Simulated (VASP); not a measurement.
# Te2Mo in VASP: a series of runs

The runs below take Te2Mo through single point, with LDA.

Program: VASP 6.6.1. These are calculated values, not measurements. Logs are shortened: lines on timing, memory, paths and dates and some standing lists are left out, and cuts for length are marked.

## (1) The cell of the first run

The cell holds a slab with vacuum, 6 atoms: a = 3.470 Å, b = 3.470 Å, c = 25.129 Å, α = 90.00°, β = 90.00°, γ = 120.00°.

## (2) Single point, LDA (atoms displaced along a vibrational mode)

File INCAR:

```
PREC = Accurate
ENCUT = 520
EDIFF = 1E-6
ISMEAR = 0
SIGMA = 0.05
LREAL = F
LASPH = T
NELM = 80
ALGO = Normal
ISIF = 2
LWAVE = F
LCHARG = T
GGA = CA
LVHAR = T
NBANDS = 35
KPAR = 4
```

File KPOINTS:

```
Automatic mesh
0
Gamma
  12 12 2
```

File POSCAR:

```
Te2Mo
1.0
    3.4699282939      0.0000000000      0.0000000000
   -1.7349641469      3.0050460519      0.0000000000
    0.0000000000      0.0000000000     25.1285054592
Te Mo
4 2
Direct
    0.3030068593      0.6444661469      0.0652056089
    0.6988101284      0.3568639804      0.7918890471
    0.6969931407      0.3555338531      0.9347943911
    0.3011898716      0.6431360196      0.2081109529
    0.3644073091      0.6894143957      0.8632306751
    0.6355926909      0.3105856043      0.1367693249
```

Potentials or basis: VASP PAW LDA potentials, release 64 (Te, Mo_sv).

Launch:

```console
cat potpaw_LDA.64/Te/POTCAR potpaw_LDA.64/Mo_sv/POTCAR > POTCAR
mpirun -np 4 vasp_std > vasp.out
```

OUTCAR:

```text
PREC = Accurate
   ENCUT = 520
   EDIFF = 1E-6
   ISMEAR = 0
   LREAL = F
   LASPH = T
   NELM = 80
   ISIF = 2
   GGA = CA

 ion  position               nearest neighbor table
   1  0.303  0.644  0.065-   6 2.69   6 2.69   6 2.69   4 3.59
   2  0.699  0.357  0.792-   5 2.69   5 2.69   5 2.69   3 3.59
   3  0.697  0.356  0.935-   5 2.69   5 2.69   5 2.69   2 3.59
   4  0.301  0.643  0.208-   6 2.69   6 2.69   6 2.69   1 3.59
   5  0.364  0.689  0.863-   2 2.69   2 2.69   2 2.69   3 2.69   3 2.69   3 2.69
   6  0.636  0.311  0.137-   4 2.69   4 2.69   4 2.69   1 2.69   1 2.69   1 2.69

  LATTYP: Found a hexagonal cell.
 ALAT       =     3.4699282939
 C/A-ratio  =     7.2417938732

  Lattice vectors:

 A1 = (   3.4699282939,   0.0000000000,   0.0000000000)
 A2 = (  -1.7349641469,   3.0050460519,   0.0000000000)
 A3 = (   0.0000000000,   0.0000000000,  25.1285054592)

Analysis of symmetry for initial positions (statically):
=====================================================================
 Subroutine PRICEL returns:
 Original cell was already a primitive cell.

 Routine SETGRP: Setting up the symmetry group for a
 hexagonal supercell.

 Subroutine GETGRP returns: Found  2 space group operations
 (whereof  2 operations were pure point group operations)
 out of a pool of 24 trial point group operations.

The static configuration has the point symmetry S_2 .

Analysis of symmetry for dynamics (positions and initial velocities):
=====================================================================
 Subroutine PRICEL returns:
 Original cell was already a primitive cell.

 Routine SETGRP: Setting up the symmetry group for a
 hexagonal supercell.

 Subroutine GETGRP returns: Found  2 space group operations
 (whereof  2 operations were pure point group operations)
 out of a pool of 24 trial point group operations.

The dynamic configuration has the point symmetry S_2 .

 Subroutine INISYM returns: Found  2 space group operations
 (whereof  2 operations are pure point group operations),
 and found     1 'primitive' translations

----------------------------------------------------------------------------------------

                                     Primitive cell

  volume of cell :     262.0223

  direct lattice vectors                    reciprocal lattice vectors
     3.469928294  0.000000000  0.000000000     0.288190393  0.166386801  0.000000000
    -1.734964147  3.005046052  0.000000000     0.000000000  0.332773602  0.000000000
     0.000000000  0.000000000 25.128505459     0.000000000  0.000000000  0.039795443

  length of vectors
     3.469928294  3.469928294 25.128505459     0.332773602  0.332773602  0.039795443

  position of ions in fractional coordinates (direct lattice)
     0.303006859  0.644466147  0.065205609
     0.698810128  0.356863980  0.791889047
     0.696993141  0.355533853  0.934794391
     0.301189872  0.643136020  0.208110953
     0.364407309  0.689414396  0.863230675
     0.635592691  0.310585604  0.136769325

  ion indices of the primitive-cell ions
   primitive index   ion index
                 1           1
                 2           2
                 3           3
                 4           4
                 5           5
                 6           6

----------------------------------------------------------------------------------------

 KPOINTS: Automatic mesh

Automatic generation of k-mesh.
 Grid dimensions read from file:
 generate k-points for:   12   12    2

 Generating k-lattice:

  Cartesian coordinates                     Fractional coordinates (reciprocal lattice)
     0.024015866  0.013865567  0.000000000     0.083333333  0.000000000  0.000000000
     0.000000000  0.027731134  0.000000000     0.000000000  0.083333333  0.000000000
     0.000000000  0.000000000  0.019897721     0.000000000  0.000000000  0.500000000

  Length of vectors
     0.027731134  0.027731134  0.019897721

  Shift w.r.t. Gamma in fractional coordinates (k-lattice)
     0.000000000  0.000000000  0.000000000

 Subroutine IBZKPT returns following result:
 ===========================================

 Found    148 irreducible k-points:

 Following reciprocal coordinates:
            Coordinates               Weight
  0.000000  0.000000  0.000000      1.000000
  0.083333  0.000000  0.000000      2.000000
  0.000000  0.083333  0.000000      2.000000
 -0.083333  0.083333  0.000000      2.000000
  0.166667  0.000000  0.000000      2.000000
  0.000000  0.166667  0.000000      2.000000
[... 16 lines left out ...]
  0.166667  0.083333  0.000000      2.000000
 -0.083333  0.250000  0.000000      2.000000
 [... further k-points ...]
   k-points           NKPTS =    148   k-points in BZ     NKDIM =    148   number of bands    NBANDS=     35
   number of dos      NEDOS =    301   number of ions     NIONS =      6
   total plane-waves  NPLWV = 150528
   dimension x,y,z NGX =    28 NGY =   28 NGZ =  192
   dimension x,y,z NGXF=    56 NGYF=   56 NGZF=  384
   ions per type =               4   2
   NGX,Y,Z   is equivalent  to a cutoff of  13.41, 13.41, 12.70 a.u.
   NGXF,Y,Z  is equivalent  to a cutoff of  26.83, 26.83, 25.40 a.u.
 SYSTEM =  unknown system
   PREC   = accura    normal or accurate (medium, high low for compatibility)
   ISTART =      0    job   : 0-new  1-cont  2-samecut
   ICHARG =      2    charge: 1-file 2-atom 10-const
   ISPIN  =      1    spin polarized calculation?
   LNONCOLLINEAR =      F non collinear calculations
   LSORBIT =      F    spin-orbit coupling
   LASPH  =      T    aspherical Exc in radial PAW
   ENCUT  =  520.0 eV  38.22 Ry    6.18 a.u.   6.45  6.45 46.72*2*pi/ulx,y,z
   NELM   =     80;   NELMIN=  2; NELMDL= -5     # of ELM steps
   EDIFF  = 0.1E-05   stopping-criterion for ELM
   LREAL  =      F    real-space projection
   EDIFFG = 0.1E-04   stopping-criterion for IOM
   NSW    =      0    number of steps for IOM
   IBRION =     -1    ionic relax: 0-MD 1-quasi-New 2-CG
   NFREE  =      0    steps in history (QN), initial steepest desc. (CG)
   ISIF   =      2    stress and relaxation
   ISYM   =      2    0-nonsym 1-usesym 2-fastsym
   POTIM  = 0.5000    time-step for ionic-motion
   TEBEG  =    0.0;   TEEND  =   0.0 temperature during run
   PSTRESS=    0.0 pullay stress
   NELECT =      52.0000    total number of electrons
   NUPDOWN=      -1.0000    fix difference up-down
   EMIN   =  10.00;   EMAX   =-10.00  energy-range for DOS
   EFERMI =   0.00;   METHOD = LEGACY
   ISMEAR =     0;   SIGMA  =   0.05  broadening in eV -4-tet -1-fermi 0-gaus
   EFERMI_NEDOS =   21; number of points for ismear=-14 and -15
   IALGO  =     38    algorithm
   IMIX   =      4    mixing-type and parameters
     AMIX     =   0.40;   BMIX     =  1.00
     AMIX_MAG =   1.60;   BMIX_MAG =  1.00
  volume/ion in A,a.u.               =      43.67       294.70
  Fermi-wavevector in a.u.,A,eV,Ry     =   0.954912  1.804521 12.406557  0.911856
  Thomas-Fermi vector in A             =   2.083701
   LORBIT       =      0    0 simple, 1 ext, 2 COOP (PROOUT), +10 PAW based schemes
   GGA     = CA    functional components
   LHFCALC =     F    Hartree Fock is set to
   AEXX    =    0.0000 exact exchange contribution
   IVDW    =     0    specifies the selected vdW correction
   LEPSILON=     F    determine dielectric tensor
   LRPA    =     F    only Hartree local field effects (RPA)
 non-spin polarized calculation
 Gauss-broadening in eV      SIGMA  =   0.05
  energy-cutoff  :      520.00
  volume of cell :      262.02
 maximum number of plane-waves:      7116
 NGX is ok and might be reduce to    28

 number of electron      51.9999997 magnetization

 Free energy of the ion-electron system (eV)
  ---------------------------------------------------
  ext. energy  EPLUGINS =         0.00000000
  ---------------------------------------------------
  free energy    TOTEN  =       -41.10048074 eV

  energy without entropy =      -41.10048074  energy(sigma->0) =      -41.10048074

 E-fermi :   2.7419     XC(G=0):  -6.4221

 val. band max:        2.4210040535   @ k =   0.0000   0.0000   0.0000
 cond. band min:       3.3448964644   @ k =  -0.1667   0.4167   0.0000
 fundamental gap:      0.9238924108
 Fermi energy:         2.7418812463

 k-point     1 :       0.0000    0.0000    0.0000
  band No.  band energies     occupation
      1     -57.9662      2.00000
      2     -57.9662      2.00000
      3     -32.3595      2.00000
      4     -32.3595      2.00000
      5     -32.1850      2.00000
      6     -32.1850      2.00000
[... 27 lines left out ...]
     34       6.0078      0.00000
     35       6.7329      0.00000

 k-point     2 :       0.0833    0.0000    0.0000
  band No.  band energies     occupation
      1     -57.9654      2.00000
      2     -57.9654      2.00000
      3     -32.3571      2.00000
      4     -32.3571      2.00000
      5     -32.1956      2.00000
      6     -32.1956      2.00000
[... 27 lines left out ...]
     34       5.7848      0.00000
     35       6.8894      0.00000

 k-point     3 :       0.0000    0.0833    0.0000
  band No.  band energies     occupation
      1     -57.9654      2.00000
      2     -57.9654      2.00000
      3     -32.3571      2.00000
      4     -32.3571      2.00000
      5     -32.1951      2.00000
      6     -32.1951      2.00000
[... 27 lines left out ...]
     34       5.8184      0.00000
     35       6.8877      0.00000

 k-point     4 :      -0.0833    0.0833    0.0000
  band No.  band energies     occupation
      1     -57.9654      2.00000
      2     -57.9654      2.00000
      3     -32.3571      2.00000
      4     -32.3571      2.00000
      5     -32.1952      2.00000
      6     -32.1952      2.00000
[... 27 lines left out ...]
     34       5.8051      0.00000
     35       6.8882      0.00000

 k-point     5 :       0.1667    0.0000    0.0000
  band No.  band energies     occupation
      1     -57.9631      2.00000
      2     -57.9631      2.00000
      3     -32.3505      2.00000
      4     -32.3505      2.00000
      5     -32.2245      2.00000
      6     -32.2245      2.00000
[... 638 lines left out ...]
 k-point    22 :      -0.1667    0.0833    0.0000
  band No.  band energies     occupation
      1     -57.9638      2.00000
      2     -57.9638      2.00000
      3     -32.3526      2.00000
      4     -32.3526      2.00000
      5     -32.2148      2.00000
      6     -32.2148      2.00000
[... 27 lines left out ...]
     34       5.8549      0.00000
     35       7.1253      0.00000

 k-point    23 :       0.1667    0.0833    0.0000
  band No.  band energies     occupation
      1     -57.9611      2.00000
      2     -57.9611      2.00000
      3     -32.3449      2.00000
      4     -32.3448      2.00000
      5     -32.2475      2.00000
      6     -32.2475      2.00000
[... 27 lines left out ...]
     34       6.0456      0.00000
     35       7.5455      0.00000

 k-point    24 :      -0.0833    0.2500    0.0000
  band No.  band energies     occupation
      1     -57.9611      2.00000
      2     -57.9611      2.00000
      3     -32.3449      2.00000
      4     -32.3448      2.00000
      5     -32.2470      2.00000
      6     -32.2470      2.00000
[... 27 lines left out ...]
     34       6.0518      0.00000
     35       7.5417      0.00000

 [... further k-points ...]

------------------------ aborting loop because EDIFF is reached ----------------------------------------

  FORCE on cell =-STRESS in cart. coord.  units (eV):
  Direction    XX          YY          ZZ          XY          YZ          ZX
  --------------------------------------------------------------------------------------
  -------------------------------------------------------------------------------------
  Total        0.2392170      0.1982258      0.4167459      0.0152194      0.2541785      0.2782943
  in kB        1.4627308      1.2120834      2.5482596      0.0930615      1.5542151      1.7016748
  external PRESSURE =       1.7410246 kB  Pullay stress =       0.0000000 kB

 VOLUME and BASIS-vectors are now :
 -----------------------------------------------------------------------------
  energy-cutoff  :      520.00
  volume of cell :      262.02
      direct lattice vectors                 reciprocal lattice vectors
     3.469928294  0.000000000  0.000000000     0.288190393  0.166386801  0.000000000
    -1.734964147  3.005046052  0.000000000     0.000000000  0.332773602  0.000000000
     0.000000000  0.000000000 25.128505459     0.000000000  0.000000000  0.039795443

 POSITION                                       TOTAL-FORCE (eV/Angst)
 -----------------------------------------------------------------------------------
     -0.06671      1.93665      1.63852         0.017605      0.013005     -0.046921
      1.80567      1.07239     19.89899        -0.013792     -0.013731     -0.055901
      1.80168      1.06840     23.48999        -0.017605     -0.013005      0.046921
     -0.07071      1.93265      5.22952         0.013792      0.013731      0.055901
      0.06836      2.07172     21.69170        -0.011071     -0.009915     -0.002803
      1.66661      0.93332      3.43681         0.011071      0.009915      0.002803
 -----------------------------------------------------------------------------------
    total drift:                               -0.000000      0.000000      0.000000

  FREE ENERGIE OF THE ION-ELECTRON SYSTEM (eV)
  ---------------------------------------------------
  free  energy   TOTEN  =       -41.1004807416 eV

  energy  without entropy=      -41.1004807416  energy(sigma->0) =      -41.10048074
```

Wall time 15 min (4 MPI ranks of Intel Xeon Platinum 8375C at 2.90GHz (Ice Lake), shared host); peak memory 1.1 GiB.

Results:

- Free energy: -41.1005 eV
- Largest force: 0.059 eV/Å
- Band gap on the k mesh: 0.92 eV (least direct gap 1.18 eV)

Forces on the atoms (eV/Å):
```
Te   0.018  0.013 -0.047
Te  -0.014 -0.014 -0.056
Te  -0.018 -0.013  0.047
Te   0.014  0.014  0.056
Mo  -0.011 -0.010 -0.003
Mo   0.011  0.010  0.003
```

Levels at points of the mesh, in eV from the valence-band top:
| k point | band 23 | band 24 | band 25 | band 26 | band 27 | band 28 | band 29 | band 30 |
| --- | --- | --- | --- | --- | --- | --- | --- | --- |
| (0.00, 0.00, 0.00) | -0.98 | -0.98 | -0.88 | 0.00 | 3.08 | 3.15 | 3.19 | 3.23 |
| (0.50, 0.00, 0.00) | -0.99 | -0.91 | -0.42 | -0.24 | 1.39 | 1.43 | 1.64 | 1.82 |
| (0.00, 0.50, 0.00) | -0.97 | -0.92 | -0.42 | -0.25 | 1.39 | 1.43 | 1.61 | 1.83 |
| (0.50, 0.50, 0.00) | -0.96 | -0.94 | -0.42 | -0.25 | 1.39 | 1.43 | 1.62 | 1.83 |
| (0.00, 0.00, 0.50) | -0.98 | -0.98 | -0.88 | 0.00 | 3.08 | 3.15 | 3.19 | 3.23 |
| (0.50, 0.00, 0.50) | -0.99 | -0.91 | -0.42 | -0.24 | 1.39 | 1.43 | 1.64 | 1.82 |
| (0.00, 0.50, 0.50) | -0.97 | -0.92 | -0.42 | -0.25 | 1.39 | 1.43 | 1.61 | 1.83 |
| (0.50, 0.50, 0.50) | -0.96 | -0.94 | -0.42 | -0.25 | 1.39 | 1.43 | 1.62 | 1.83 |

Caveat: the cell differs from its parent crystal (atoms displaced along a vibrational mode); there is no dipole correction, which matters where the two faces differ; spin-orbit coupling is left out, which moves the levels of the heavy elements.

## (3) Single point, LDA (atoms displaced along a vibrational mode)

File INCAR:

```
SYSTEM = Te2Mo
PREC = Accurate ; ENCUT = 520
EDIFF = 1E-6 ; ISMEAR = 0
SIGMA = 0.05 ; LREAL = .False.
LASPH = .True. ; NELM = 60
ALGO = Normal ; ISIF = 2
LWAVE = .False. ; LCHARG = .False.
GGA = CA ; NBANDS = 35
KPAR = 4
```

File KPOINTS:

```
Automatic mesh
0
Gamma
  12 12 2
  0 0 0
```

File POSCAR:

```
Te2Mo
1.0
    3.4699282939      0.0000000000      0.0000000000
   -1.7349641469      3.0050460519      0.0000000000
    0.0000000000      0.0000000000     25.1285054592
Te Mo
4 2
Direct
    0.3939862813      0.7110677062      0.0652056089
    0.6023797433      0.2862720392      0.7918890471
    0.6060137187      0.2889322938      0.9347943911
    0.3976202567      0.7137279608      0.2081109529
    0.2711853818      0.6211712085      0.8632306751
    0.7288146182      0.3788287915      0.1367693249
```

Potentials or basis: VASP PAW LDA potentials, release 64 (Te, Mo_sv).

Launch:

```console
cat potpaw_LDA.64/Te/POTCAR potpaw_LDA.64/Mo_sv/POTCAR > POTCAR
mpirun -np 4 vasp_std > vasp.out
```

Run time: 12 min. Hardware: 4 MPI ranks of Oxide Virtual Turin-like, shared host; peak memory 1.1 GiB.

The run converged. Its results:

| Quantity | Value |
| --- | --- |
| Free energy | -41.0880 eV |
| Largest force | 0.069 eV/Å |
| Band gap on the k mesh | 0.92 eV (least direct gap 1.18 eV) |

Forces in eV/Å, atoms in the order of the input:
```
Te  -0.006 -0.024 -0.022
Te   0.027  0.028 -0.057
Te   0.006  0.024  0.022
Te  -0.027 -0.028  0.057
Mo   0.014  0.018 -0.003
Mo  -0.014 -0.018  0.003
```

Levels at points of the mesh, in eV from the valence-band top:
| k point | band 22 | band 23 | band 24 | band 25 | band 26 | band 27 | band 28 | band 29 | band 30 | band 31 |
| --- | --- | --- | --- | --- | --- | --- | --- | --- | --- | --- |
| (0.00, 0.00, 0.00) | -1.00 | -0.99 | -0.98 | -0.88 | 0.00 | 3.05 | 3.16 | 3.17 | 3.24 | 3.42 |
| (0.50, 0.00, 0.00) | -1.74 | -1.00 | -0.87 | -0.43 | -0.25 | 1.39 | 1.42 | 1.57 | 1.83 | 3.03 |
| (0.00, 0.50, 0.00) | -1.72 | -1.00 | -0.90 | -0.41 | -0.26 | 1.39 | 1.42 | 1.65 | 1.82 | 2.86 |
| (0.50, 0.50, 0.00) | -1.80 | -0.97 | -0.94 | -0.40 | -0.26 | 1.39 | 1.42 | 1.63 | 1.82 | 2.90 |
| (0.00, 0.00, 0.50) | -1.00 | -0.99 | -0.98 | -0.88 | 0.00 | 3.05 | 3.16 | 3.17 | 3.24 | 3.42 |
| (0.50, 0.00, 0.50) | -1.74 | -1.00 | -0.87 | -0.43 | -0.25 | 1.39 | 1.42 | 1.57 | 1.83 | 3.03 |
| (0.00, 0.50, 0.50) | -1.72 | -1.00 | -0.90 | -0.41 | -0.26 | 1.39 | 1.42 | 1.65 | 1.82 | 2.86 |
| (0.50, 0.50, 0.50) | -1.80 | -0.97 | -0.94 | -0.40 | -0.26 | 1.39 | 1.42 | 1.63 | 1.82 | 2.90 |

Caveat: the cell differs from its parent crystal (atoms displaced along a vibrational mode); there is no dipole correction, which matters where the two faces differ; spin-orbit coupling is left out, which moves the levels of the heavy elements.
